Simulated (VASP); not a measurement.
# Zr3AlN3 (P4mm) in VASP: single point with PBE

Aim: the single point of Zr3AlN3 with PBE.

Program: VASP 6.6.1. These are calculated values, not measurements. Logs are shortened: lines on timing, memory, paths and dates and some standing lists are left out, and cuts for length are marked.

## (1) The cell of the first run

The structure is tetragonal, space group P4mm (No. 99). The conventional cell has a = 4.387 Å, b = 4.387 Å, c = 7.518 Å, α = 90.00°, β = 90.00°, γ = 90.00°. Within 2.6 Å of Zr (site symmetry 2mm) lie 3 N at 1.92 to 2.22 Å. Zr (site symmetry 4mm) has 5 N at 2.24 to 2.71 Å and 1 Al at 2.86 Å within 3.0 Å. Al (site symmetry 4mm) has 1 N at 1.94 Å within 2.6 Å. Within 2.6 Å of N (site symmetry 2mm) lie 3 Zr at 1.92 to 2.24 Å. Within 2.6 Å of N (site symmetry 4mm) lie 1 Al at 1.94 Å and 4 Zr at 2.22 Å.

The cell was generated, and may not be a known phase.

## (2) Single point, PBE

The input, INCAR:

```
SYSTEM = Zr3AlN3
ALGO = Normal
EDIFF = 1E-6
ENCUT = 600
GGA = PE
GGA_COMPAT = .False.
ISIF = 2
ISMEAR = 0
LASPH = .True.
LCHARG = .False.
LREAL = .False.
LWAVE = .False.
NBANDS = 36
NELM = 120
PREC = Accurate
SIGMA = 0.15
```

The input, KPOINTS:

```
k-points
0
Gamma
  3 3 2
  0 0 0
```

The input, POSCAR:

```
Zr3AlN3
1.0
    4.3866752740      0.0000000000      0.0000000000
    0.0000000000      4.3866752740      0.0000000000
    0.0000000000      0.0000000000      7.5176064430
Zr Al N
3 1 3
Direct
    0.5000000000      0.0000000000      0.0985389278
    0.0000000000      0.5000000000      0.0985389278
    0.5000000000      0.5000000000      0.4122966981
    0.5000000000      0.5000000000      0.7932720701
    0.5000000000      0.0000000000      0.3546011984
    0.0000000000      0.5000000000      0.3546011984
    0.5000000000      0.5000000000      0.0519396193
```

Potentials or basis: VASP PAW PBE potentials, release 64 (Zr_sv, Al, N).

On the command line:

```sh
cat potpaw_PBE.64/Zr_sv/POTCAR potpaw_PBE.64/Al/POTCAR potpaw_PBE.64/N/POTCAR > POTCAR
mpirun -np 1 vasp_std > vasp.out
```

OUTCAR:

```text
SYSTEM = Zr3AlN3
   EDIFF = 1E-6
   ENCUT = 600
   GGA = PE
   ISIF = 2
   ISMEAR = 0
   LASPH = .True.
   LREAL = .False.
   NELM = 120
   PREC = Accurate

 ion  position               nearest neighbor table
   1  0.500  0.000  0.099-   5 1.92   7 2.22   7 2.22   2 3.10   2 3.10   2 3.10   2 3.10   4 3.17
                             4 3.17   3 3.22   3 3.22
   2  0.000  0.500  0.099-   6 1.92   7 2.22   7 2.22   1 3.10   1 3.10   1 3.10   1 3.10   4 3.17
                             4 3.17   3 3.22   3 3.22
   3  0.500  0.500  0.412-   5 2.24   6 2.24   5 2.24   6 2.24   7 2.71   4 2.86   1 3.22   1 3.22
                             2 3.22   2 3.22
   4  0.500  0.500  0.793-   7 1.94   3 2.86   1 3.17   2 3.17   1 3.17   2 3.17
   5  0.500  0.000  0.355-   1 1.92   3 2.24   3 2.24
   6  0.000  0.500  0.355-   2 1.92   3 2.24   3 2.24
   7  0.500  0.500  0.052-   4 1.94   2 2.22   1 2.22   1 2.22   2 2.22   3 2.71

  LATTYP: Found a simple tetragonal cell.
 ALAT       =     4.3866752740
 C/A-ratio  =     1.7137367080

  Lattice vectors:

 A1 = (   4.3866752740,   0.0000000000,   0.0000000000)
 A2 = (   0.0000000000,   4.3866752740,   0.0000000000)
 A3 = (   0.0000000000,   0.0000000000,   7.5176064430)

Analysis of symmetry for initial positions (statically):
=====================================================================
 Subroutine PRICEL returns:
 Original cell was already a primitive cell.

 Routine SETGRP: Setting up the symmetry group for a
 simple tetragonal supercell.

 Subroutine GETGRP returns: Found  8 space group operations
 (whereof  8 operations were pure point group operations)
 out of a pool of 16 trial point group operations.

The static configuration has the point symmetry C_4v.

Analysis of symmetry for dynamics (positions and initial velocities):
=====================================================================
 Subroutine PRICEL returns:
 Original cell was already a primitive cell.

 Routine SETGRP: Setting up the symmetry group for a
 simple tetragonal supercell.

 Subroutine GETGRP returns: Found  8 space group operations
 (whereof  8 operations were pure point group operations)
 out of a pool of 16 trial point group operations.

The dynamic configuration has the point symmetry C_4v.

 Subroutine INISYM returns: Found  8 space group operations
 (whereof  8 operations are pure point group operations),
 and found     1 'primitive' translations

----------------------------------------------------------------------------------------

                                     Primitive cell

[... 88 lines left out ...]
   ISYM   =      2    0-nonsym 1-usesym 2-fastsym
   POTIM  = 0.5000    time-step for ionic-motion
   TEBEG  =    0.0;   TEEND  =   0.0 temperature during run
   PSTRESS=    0.0 pullay stress
   NELECT =      54.0000    total number of electrons
   NUPDOWN=      -1.0000    fix difference up-down
   EMIN   =  10.00;   EMAX   =-10.00  energy-range for DOS
   EFERMI =   0.00;   METHOD = LEGACY
   ISMEAR =     0;   SIGMA  =   0.15  broadening in eV -4-tet -1-fermi 0-gaus
   EFERMI_NEDOS =   21; number of points for ismear=-14 and -15
   IALGO  =     38    algorithm
   IMIX   =      4    mixing-type and parameters
     AMIX     =   0.40;   BMIX     =  1.00
     AMIX_MAG =   1.60;   BMIX_MAG =  1.00
  volume/ion in A,a.u.               =      20.67       139.46
  Fermi-wavevector in a.u.,A,eV,Ry     =   1.178752  2.227519 18.904711  1.389457
  Thomas-Fermi vector in A             =   2.315076
   LORBIT       =      0    0 simple, 1 ext, 2 COOP (PROOUT), +10 PAW based schemes
   GGA     = PE    functional components
   LHFCALC =     F    Hartree Fock is set to
   AEXX    =    0.0000 exact exchange contribution
   IVDW    =     0    specifies the selected vdW correction
   LEPSILON=     F    determine dielectric tensor
   LRPA    =     F    only Hartree local field effects (RPA)
 non-spin polarized calculation
 Gauss-broadening in eV      SIGMA  =   0.15
  energy-cutoff  :      600.00
  volume of cell :      144.66
 maximum number of plane-waves:      4839
 NGX is ok and might be reduce to    36

 number of electron      53.9999995 magnetization

 Free energy of the ion-electron system (eV)
  ---------------------------------------------------
  ext. energy  EPLUGINS =         0.00000000
  ---------------------------------------------------
  free energy    TOTEN  =       -57.69322983 eV

  energy without entropy =      -57.62791043  energy(sigma->0) =      -57.66057013

 E-fermi :   4.7429     XC(G=0):  -9.2506

 val. band max:        4.5786863814   @ k =   0.3333   0.3333   0.0000
 cond. band min:       4.7753072606   @ k =   0.3333   0.0000   0.5000
 fundamental gap:      0.1966208791
 Fermi energy:         4.7429182052

 k-point     1 :       0.0000    0.0000    0.0000
  band No.  band energies     occupation
      1     -44.5969      2.00000
      2     -43.8069      2.00000
      3     -43.6599      2.00000
      4     -22.8229      2.00000
      5     -22.5898      2.00000
      6     -22.5898      2.00000
[... 223 lines left out ...]
     35       7.8827      0.00000
     36       8.3310      0.00000

------------------------ aborting loop because EDIFF is reached ----------------------------------------

  FORCE on cell =-STRESS in cart. coord.  units (eV):
  Direction    XX          YY          ZZ          XY          YZ          ZX
  --------------------------------------------------------------------------------------
  -------------------------------------------------------------------------------------
  Total       -0.1128139     -0.1128139      0.1106734      0.0000000      0.0000000      0.0000000
  in kB       -1.2494609     -1.2494609      1.2257536      0.0000000      0.0000000      0.0000000
  external PRESSURE =      -0.4243894 kB  Pullay stress =       0.0000000 kB

 VOLUME and BASIS-vectors are now :
 -----------------------------------------------------------------------------
  energy-cutoff  :      600.00
  volume of cell :      144.66
      direct lattice vectors                 reciprocal lattice vectors
     4.386675274  0.000000000  0.000000000     0.227963079  0.000000000  0.000000000
     0.000000000  4.386675274  0.000000000     0.000000000  0.227963079  0.000000000
     0.000000000  0.000000000  7.517606443     0.000000000  0.000000000  0.133021063

 POSITION                                       TOTAL-FORCE (eV/Angst)
 -----------------------------------------------------------------------------------
      2.19334      0.00000      0.74078         0.000000     -0.000000     -0.087010
      0.00000      2.19334      0.74078         0.000000      0.000000     -0.087010
      2.19334      2.19334      3.09948         0.000000     -0.000000      0.019085
      2.19334      2.19334      5.96351         0.000000     -0.000000      0.076520
      2.19334      0.00000      2.66575        -0.000000     -0.000000      0.055785
      0.00000      2.19334      2.66575         0.000000     -0.000000      0.055785
      2.19334      2.19334      0.39046         0.000000     -0.000000     -0.033154
 -----------------------------------------------------------------------------------
    total drift:                                0.000000      0.000000      0.000749

  FREE ENERGIE OF THE ION-ELECTRON SYSTEM (eV)
  ---------------------------------------------------
  free  energy   TOTEN  =       -57.6932298338 eV

  energy  without entropy=      -57.6279104285  energy(sigma->0) =      -57.66057013
```

OSZICAR:

```text
N       E                     dE             d eps       ncg     rms          rms(c)
DAV:   1     0.548702000437E+03    0.54870E+03   -0.29622E+04   432   0.157E+03
DAV:   2    -0.156220244657E+02   -0.56432E+03   -0.54809E+03   524   0.424E+02
DAV:   3    -0.669696445437E+02   -0.51348E+02   -0.50831E+02   668   0.111E+02
DAV:   4    -0.708098043779E+02   -0.38402E+01   -0.38293E+01   664   0.261E+01
DAV:   5    -0.709837713439E+02   -0.17397E+00   -0.17394E+00   612   0.480E+00    0.378E+01
DAV:   6    -0.586604772918E+02    0.12323E+02   -0.85332E+01   548   0.408E+01    0.161E+01
DAV:   7    -0.581328838820E+02    0.52759E+00   -0.19028E+01   572   0.159E+01    0.112E+01
DAV:   8    -0.577125227501E+02    0.42036E+00   -0.27585E+00   572   0.817E+00    0.348E+00
DAV:   9    -0.576990846662E+02    0.13438E-01   -0.41017E-01   640   0.336E+00    0.109E+00
DAV:  10    -0.576919657373E+02    0.71189E-02   -0.84927E-02   568   0.148E+00    0.540E-01
DAV:  11    -0.576936450168E+02   -0.16793E-02   -0.13804E-02   632   0.667E-01    0.299E-01
DAV:  12    -0.576933002750E+02    0.34474E-03   -0.10646E-02   576   0.412E-01    0.109E-01
DAV:  13    -0.576931737915E+02    0.12648E-03   -0.12814E-03   544   0.154E-01    0.259E-02
DAV:  14    -0.576932061152E+02   -0.32324E-04   -0.95184E-05   560   0.466E-02    0.158E-02
DAV:  15    -0.576932242017E+02   -0.18087E-04   -0.26723E-05   456   0.192E-02    0.617E-03
DAV:  16    -0.576932290532E+02   -0.48515E-05   -0.58075E-06   456   0.959E-03    0.384E-03
DAV:  17    -0.576932298338E+02   -0.78059E-06   -0.26597E-06   392   0.604E-03
   1 F= -.57693230E+02 E0= -.57660570E+02  d E =-.653194E-01
```

stdout:

```text
POSCAR found type information on POSCAR ZrAlN
 POSCAR found :  3 types and       7 ions
 scaLAPACK will be used
 LDA part: xc-table for (Slater+PW92), standard interpolation
 POSCAR, INCAR and KPOINTS ok, starting setup
 FFT: planning ... GRIDC
 FFT: planning ... GRID_SOFT
 FFT: planning ... GRID
 WAVECAR not read
 entering main loop
```

Wall time 44 s (1 thread of Intel Xeon (Emerald Rapids), shared host); peak memory 0.27 GiB.

What came out:

```yaml
Free_energy: -57.6932 eV
Pressure: 0.0 GPa
Largest_force: 0.087 eV/Å
Band_gap_on_the_k_mesh: zero (bands 27 and 28 overlap by 0.20 eV)
```

Forces on the atoms (eV/Å):
```
Zr   0.000  0.000 -0.087
Zr   0.000  0.000 -0.087
Zr   0.000  0.000  0.019
Al   0.000  0.000  0.077
N    0.000  0.000  0.056
N    0.000  0.000  0.056
N    0.000  0.000 -0.033
```

Caveat: the k points lie up to 0.48 Å⁻¹ apart.

The gap in the log of VASP goes by the Fermi energy; the results here count the filled bands.